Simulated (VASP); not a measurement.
# Rb (Pm-3m) in VASP: single point with PBEsol

Aim: the single point of Rb with PBEsol.

All numbers are computed with VASP 6.6.1; they aren't measurements. Logs are shortened: lines on timing, memory, paths and dates and some standing lists are left out, and cuts for length are marked.

**1. The cell of the first run**

Symmetry: Pm-3m, No. 221, cubic system. The conventional cell has a = 4.043 Å, b = 4.043 Å, c = 4.043 Å, α = 90.00°, β = 90.00°, γ = 90.00°. Rb (site symmetry m-3m) has 6 Rb at 4.04 Å within 5.3 Å.

This isn't the form of Rb at room conditions, which is bcc.

**2. Single point, PBEsol**

File INCAR:

```
SYSTEM = Rb
PREC     = Accurate       ! precision mode
ENCUT    = 500            ! plane-wave cutoff, eV
EDIFF    = 1E-6           ! SCF threshold, eV
ISMEAR   = -1             ! smearing method
SIGMA    = 0.3            ! smearing width, eV
LREAL    = .False.        ! projectors in reciprocal space
LASPH    = .True.         ! aspherical terms in the spheres
NELM     = 120            ! most SCF steps
ALGO     = Normal         ! electronic algorithm
ISIF     = 2              ! what is computed and relaxed
LWAVE    = .False.        ! write WAVECAR
LCHARG   = .False.        ! write CHGCAR
GGA      = PS             ! functional
NBANDS   = 10             ! bands
GGA_COMPAT= .False.
```

File KPOINTS:

```
Automatic mesh
0
Gamma
  6 6 6
  0 0 0
```

File POSCAR:

```
Rb
1.0
    4.0427080000      0.0000000000      0.0000000000
    0.0000000000      4.0427080000      0.0000000000
    0.0000000000      0.0000000000      4.0427080000
Rb
1
Direct
    0.0000000000      0.0000000000      0.0000000000
```

Potentials or basis: VASP PAW PBE potentials, release 64 (Rb_sv).

Started as:

```bash
cat potpaw_PBE.64/Rb_sv/POTCAR > POTCAR
mpirun -np 1 vasp_std > vasp.out
```

OUTCAR:

```text
SYSTEM = Rb
   PREC = Accurate
   ENCUT = 500
   EDIFF = 1E-6
   ISMEAR = -1
   LREAL = .False.
   LASPH = .True.
   NELM = 120
   ISIF = 2
   GGA = PS

 ion  position               nearest neighbor table
   1  0.000  0.000  0.000-

  LATTYP: Found a simple cubic cell.
 ALAT       =     4.0427080000

  Lattice vectors:

 A1 = (   4.0427080000,   0.0000000000,   0.0000000000)
 A2 = (   0.0000000000,   4.0427080000,   0.0000000000)
 A3 = (   0.0000000000,   0.0000000000,   4.0427080000)

Analysis of symmetry for initial positions (statically):
=====================================================================
 Subroutine PRICEL returns:
 Original cell was already a primitive cell.

 Routine SETGRP: Setting up the symmetry group for a
 simple cubic supercell.

 Subroutine GETGRP returns: Found 48 space group operations
 (whereof 48 operations were pure point group operations)
 out of a pool of 48 trial point group operations.

The static configuration has the point symmetry O_h .

Analysis of symmetry for dynamics (positions and initial velocities):
=====================================================================
 Subroutine PRICEL returns:
 Original cell was already a primitive cell.

 Routine SETGRP: Setting up the symmetry group for a
 simple cubic supercell.

 Subroutine GETGRP returns: Found 48 space group operations
 (whereof 48 operations were pure point group operations)
 out of a pool of 48 trial point group operations.

The dynamic configuration has the point symmetry O_h .

 Subroutine INISYM returns: Found 48 space group operations
 (whereof 48 operations are pure point group operations),
 and found     1 'primitive' translations

----------------------------------------------------------------------------------------

                                     Primitive cell

  volume of cell :      66.0719

  direct lattice vectors                    reciprocal lattice vectors
     4.042708000  0.000000000  0.000000000     0.247358949  0.000000000  0.000000000
     0.000000000  4.042708000  0.000000000     0.000000000  0.247358949  0.000000000
     0.000000000  0.000000000  4.042708000     0.000000000  0.000000000  0.247358949

  length of vectors
     4.042708000  4.042708000  4.042708000     0.247358949  0.247358949  0.247358949

  position of ions in fractional coordinates (direct lattice)
     0.000000000  0.000000000  0.000000000

  ion indices of the primitive-cell ions
   primitive index   ion index
                 1           1

----------------------------------------------------------------------------------------

 KPOINTS: Automatic mesh

Automatic generation of k-mesh.
 Grid dimensions read from file:
 generate k-points for:    6    6    6

 Generating k-lattice:

  Cartesian coordinates                     Fractional coordinates (reciprocal lattice)
     0.041226491  0.000000000  0.000000000     0.166666667  0.000000000  0.000000000
     0.000000000  0.041226491  0.000000000     0.000000000  0.166666667  0.000000000
     0.000000000  0.000000000  0.041226491     0.000000000  0.000000000  0.166666667

  Length of vectors
     0.041226491  0.041226491  0.041226491

  Shift w.r.t. Gamma in fractional coordinates (k-lattice)
     0.000000000  0.000000000  0.000000000

 Subroutine IBZKPT returns following result:
 ===========================================

 Found     20 irreducible k-points:

 Following reciprocal coordinates:
            Coordinates               Weight
  0.000000  0.000000  0.000000      1.000000
  0.166667  0.000000  0.000000      6.000000
  0.333333  0.000000  0.000000      6.000000
  0.500000  0.000000  0.000000      3.000000
  0.166667  0.166667  0.000000     12.000000
  0.333333  0.166667  0.000000     24.000000
[... 12 lines left out ...]
  0.500000  0.500000  0.333333      6.000000
  0.500000  0.500000  0.500000      1.000000
   k-points           NKPTS =     20   k-points in BZ     NKDIM =     20   number of bands    NBANDS=     10
   number of dos      NEDOS =    301   number of ions     NIONS =      1
   total plane-waves  NPLWV =  27000
   dimension x,y,z NGX =    30 NGY =   30 NGZ =   30
   dimension x,y,z NGXF=    60 NGYF=   60 NGZF=   60
   ions per type =               1
   NGX,Y,Z   is equivalent  to a cutoff of  12.34, 12.34, 12.34 a.u.
   NGXF,Y,Z  is equivalent  to a cutoff of  24.67, 24.67, 24.67 a.u.
 SYSTEM =  Rb
   PREC   = accura    normal or accurate (medium, high low for compatibility)
   ISTART =      0    job   : 0-new  1-cont  2-samecut
   ICHARG =      2    charge: 1-file 2-atom 10-const
   ISPIN  =      1    spin polarized calculation?
   LNONCOLLINEAR =      F non collinear calculations
   LSORBIT =      F    spin-orbit coupling
   LASPH  =      T    aspherical Exc in radial PAW
   ENCUT  =  500.0 eV  36.75 Ry    6.06 a.u.   7.37  7.37  7.37*2*pi/ulx,y,z
   NELM   =    120;   NELMIN=  2; NELMDL= -5     # of ELM steps
   EDIFF  = 0.1E-05   stopping-criterion for ELM
   LREAL  =      F    real-space projection
   EDIFFG = 0.1E-04   stopping-criterion for IOM
   NSW    =      0    number of steps for IOM
   IBRION =     -1    ionic relax: 0-MD 1-quasi-New 2-CG
   NFREE  =      0    steps in history (QN), initial steepest desc. (CG)
   ISIF   =      2    stress and relaxation
   ISYM   =      2    0-nonsym 1-usesym 2-fastsym
   POTIM  = 0.5000    time-step for ionic-motion
   TEBEG  =    0.0;   TEEND  =   0.0 temperature during run
   PSTRESS=    0.0 pullay stress
   NELECT =       9.0000    total number of electrons
   NUPDOWN=      -1.0000    fix difference up-down
   EMIN   =  10.00;   EMAX   =-10.00  energy-range for DOS
   EFERMI =   0.00;   METHOD = LEGACY
   ISMEAR =    -1;   SIGMA  =   0.30  broadening in eV -4-tet -1-fermi 0-gaus
   EFERMI_NEDOS =   21; number of points for ismear=-14 and -15
   IALGO  =     38    algorithm
   IMIX   =      4    mixing-type and parameters
     AMIX     =   0.40;   BMIX     =  1.00
     AMIX_MAG =   1.60;   BMIX_MAG =  1.00
  volume/ion in A,a.u.               =      66.07       445.88
  Fermi-wavevector in a.u.,A,eV,Ry     =   0.842332  1.591777  9.653649  0.709523
  Thomas-Fermi vector in A             =   1.957021
   LORBIT       =      0    0 simple, 1 ext, 2 COOP (PROOUT), +10 PAW based schemes
   GGA     = PS    functional components
   LHFCALC =     F    Hartree Fock is set to
   AEXX    =    0.0000 exact exchange contribution
   IVDW    =     0    specifies the selected vdW correction
   LEPSILON=     F    determine dielectric tensor
   LRPA    =     F    only Hartree local field effects (RPA)
 non-spin polarized calculation
  energy-cutoff  :      500.00
  volume of cell :       66.07
 maximum number of plane-waves:      1743
 NGX is ok and might be reduce to    30

 number of electron       9.0000000 magnetization

 Free energy of the ion-electron system (eV)
  ---------------------------------------------------
  ext. energy  EPLUGINS =         0.00000000
  ---------------------------------------------------
  free energy    TOTEN  =        -0.95869710 eV

  energy without entropy =       -0.70649395  energy(sigma->0) =       -0.83259552

 E-fermi :   0.7308     XC(G=0):  -6.3823

 val. band max:        0.6749083637   @ k =   0.5000   0.0000   0.0000
 cond. band min:       0.8738437759   @ k =   0.3333   0.3333   0.1667
 fundamental gap:      0.1989354121
 Fermi energy:         0.7307824154

 k-point     1 :       0.0000    0.0000    0.0000
  band No.  band energies     occupation
      1     -28.1945      2.00000
      2     -12.1249      2.00000
      3     -12.1249      2.00000
      4     -12.1249      2.00000
      5      -1.6065      1.99917
      6       3.0317      0.00093
      7       3.0317      0.00093
      8       7.7825      0.00000
      9       7.7826      0.00000
     10       7.7838      0.00000

 k-point     2 :       0.1667    0.0000    0.0000
  band No.  band energies     occupation
      1     -28.1884      2.00000
      2     -12.2302      2.00000
      3     -12.1157      2.00000
      4     -12.1157      2.00000
      5      -1.2602      1.99738
      6       3.0465      0.00089
      7       3.1834      0.00056
      8       6.6357      0.00000
      9       6.6357      0.00000
     10       7.2357      0.00000

 k-point     3 :       0.3333    0.0000    0.0000
  band No.  band energies     occupation
      1     -28.1763      2.00000
      2     -12.4310      2.00000
      3     -12.0974      2.00000
      4     -12.0974      2.00000
      5      -0.3464      1.94632
      6       2.3710      0.00841
      7       3.5458      0.00017
      8       5.7047      0.00000
      9       5.7047      0.00000
     10       7.4793      0.00000

 k-point     4 :       0.5000    0.0000    0.0000
  band No.  band energies     occupation
      1     -28.1702      2.00000
      2     -12.5269      2.00000
      3     -12.0882      2.00000
      4     -12.0882      2.00000
      5       0.6749      1.09286
      6       1.2805      0.27590
      7       3.7726      0.00008
      8       5.3731      0.00000
      9       5.3731      0.00000
     10       8.0709      0.00000
[... 170 lines left out ...]
 k-point    18 :       0.5000    0.3333    0.3333
  band No.  band energies     occupation
      1     -28.1353      2.00000
      2     -12.4379      2.00000
      3     -12.3416      2.00000
      4     -12.3318      2.00000
      5       1.7457      0.06565
      6       2.7038      0.00278
      7       2.8674      0.00161
      8       5.1479      0.00000
      9       5.5450      0.00000
     10       6.2350      0.00000

 k-point    19 :       0.5000    0.5000    0.3333
  band No.  band energies     occupation
      1     -28.1296      2.00000
      2     -12.4235      2.00000
      3     -12.4235      2.00000
      4     -12.3240      2.00000
      5       1.9402      0.03488
      6       2.6818      0.00299
      7       2.6818      0.00299
      8       5.2108      0.00000
      9       5.8061      0.00000
     10       6.6134      0.00000

 k-point    20 :       0.5000    0.5000    0.5000
  band No.  band energies     occupation
      1     -28.1238      2.00000
      2     -12.4096      2.00000
      3     -12.4096      2.00000
      4     -12.4096      2.00000
      5       2.4135      0.00730
      6       2.4135      0.00730
      7       2.4135      0.00730
      8       4.8596      0.00000
      9       6.7533      0.00000
     10       6.7533      0.00000

------------------------ aborting loop because EDIFF is reached ----------------------------------------

  FORCE on cell =-STRESS in cart. coord.  units (eV):
  Direction    XX          YY          ZZ          XY          YZ          ZX
  --------------------------------------------------------------------------------------
  -------------------------------------------------------------------------------------
  Total        0.5769510      0.5769510      0.5769510      0.0000000      0.0000000     -0.0000000
  in kB       13.9904722     13.9904722     13.9904722      0.0000000      0.0000000     -0.0000000
  external PRESSURE =      13.9904722 kB  Pullay stress =       0.0000000 kB

 VOLUME and BASIS-vectors are now :
 -----------------------------------------------------------------------------
  energy-cutoff  :      500.00
  volume of cell :       66.07
      direct lattice vectors                 reciprocal lattice vectors
     4.042708000  0.000000000  0.000000000     0.247358949  0.000000000  0.000000000
     0.000000000  4.042708000  0.000000000     0.000000000  0.247358949  0.000000000
     0.000000000  0.000000000  4.042708000     0.000000000  0.000000000  0.247358949

 POSITION                                       TOTAL-FORCE (eV/Angst)
 -----------------------------------------------------------------------------------
      0.00000      0.00000      0.00000         0.000000      0.000000      0.000000
 -----------------------------------------------------------------------------------
    total drift:                                0.000000      0.000000     -0.000000

  FREE ENERGIE OF THE ION-ELECTRON SYSTEM (eV)
  ---------------------------------------------------
  free  energy   TOTEN  =        -0.9586971014 eV

  energy  without entropy=       -0.7064939474  energy(sigma->0) =       -0.83259552
```

It took 8.2 s on 1 thread of Intel Xeon 8481C, shared host; peak memory 0.16 GiB.

What came out:

```yaml
Free_energy: -0.9587 eV
Pressure: 1.4 GPa
Band_gap_on_the_k_mesh: zero (an odd number of electrons rules out a gap without spin polarisation)
```

Caveat: so wide a smearing shifts energies and pressures; the PAW data sets were made with another functional, which shifts forces and pressure a little.

The gap in the log of VASP goes by the Fermi energy; the results here count the filled bands.